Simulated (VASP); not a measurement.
Wanted: the native input for a VASP 6.6.1 run.

| Property | Result |
| --- | --- |
| Task | single point |
| Functional | LDA |
| Potentials or basis | VASP PAW LDA potentials, release 64 (Mn_sv, O) |
| Cutoff | 700 eV |
| k mesh | 14 × 14 × 14 |
| Occupations | gaussian, width 0.05 eV |
| Spin | collinear spin, ferromagnetic start |
| Starting moments | [5.0, 0.0] μB |
| Dipole correction | no |
| Further INCAR settings | ALGO = Normal; EDIFF = 1e-06; NBANDS = 22 |

The structure of MnO lies in POSCAR:

```
MnO
1.0
    0.0000000000      2.2220003343      2.2220003343
    2.2220003343      0.0000000000      2.2220003343
    2.2220003343      2.2220003343      0.0000000000
Mn O
1 1
Direct
    0.0000000000      0.0000000000      0.0000000000
    0.5000000000      0.5000000000      0.5000000000
```

One way to write it, as run:

INCAR

```
SYSTEM = MnO
PREC = Accurate ; ENCUT = 700
EDIFF = 1E-6 ; ISMEAR = 0
SIGMA = 0.05 ; LREAL = .FALSE.
LASPH = .TRUE. ; NELM = 200
ALGO = Normal ; ISIF = 2
LWAVE = .FALSE. ; LCHARG = .FALSE.
ISPIN = 2 ; MAGMOM = 5 0
LORBIT = 11 ; LMAXMIX = 4
NBANDS = 22 ; GGA_COMPAT = .FALSE.
```

KPOINTS

```
Automatic mesh
0
G
  14 14 14
  0 0 0
```

Potentials or basis: VASP PAW LDA potentials, release 64 (Mn_sv, O).

Launch:

```bash
$ cat potpaw_LDA.64/Mn_sv/POTCAR potpaw_LDA.64/O/POTCAR > POTCAR
$ mpirun -np 1 vasp_std > vasp.out
```

It gave:

```yaml
Pressure: -18.2 GPa
Net_moment: 4.53 μB per cell
Site_moments: Mn +3.95; O +0.18 μB
Valence_electrons_inside_the_program's_atomic_spheres: Mn 12.82; O 4.92
```

Caveat: the cell stands under tension; a cell with one magnetic atom can't hold antiferromagnetic order, which such compounds often take.

Run time: 2.4 min on 1 thread of Intel(R) Xeon(R) Platinum 8259CL CPU @ 2.50GHz (Skylake/Cascade Lake), with other jobs on the host, peak memory 0.23 GiB.
